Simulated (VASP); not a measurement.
# C: single point with PBE

The system is C, a slab with vacuum.

```
CELL_PARAMETERS angstrom
1.71276 0.00000 0.00000
-0.85638 1.48329 0.00000
0.00000 0.00000 23.80000
ATOMIC_POSITIONS crystal
C 0.00000 0.00000 0.46218
```

| Quantity | Value |
| --- | --- |
| Program | VASP 6.6.1 |
| Task | single point |
| Functional | PBE |
| Potentials or basis | VASP PAW PBE potentials, release 64 (C) |
| Cutoff | 520 eV |
| k mesh | 21 × 21 × 1 |
| Occupations | fermi-dirac, width 0.03 eV |
| Spin | no spin polarisation |
| Dipole correction | yes |
| Further INCAR settings | ALGO = Normal; EDIFF = 1e-06; NBANDS = 8; NELMDL = -8 |

The band gap on the k mesh is zero (bands 2 and 3 overlap by 1.26 eV).

Levels at points of the mesh, in eV from the Fermi level:
| k point | band 1 | band 2 | band 3 | band 4 | band 5 | band 6 | band 7 |
| --- | --- | --- | --- | --- | --- | --- | --- |
| (0.00, 0.00, 0.00) | -21.37 | -8.58 | 3.07 | 4.03 | 4.30 | 4.86 | 5.24 |

Wall time 22 s on 1 thread of Intel(R) Xeon(R) Platinum 8559C (Emerald Rapids), with other jobs on the host, peak memory 0.17 GiB.
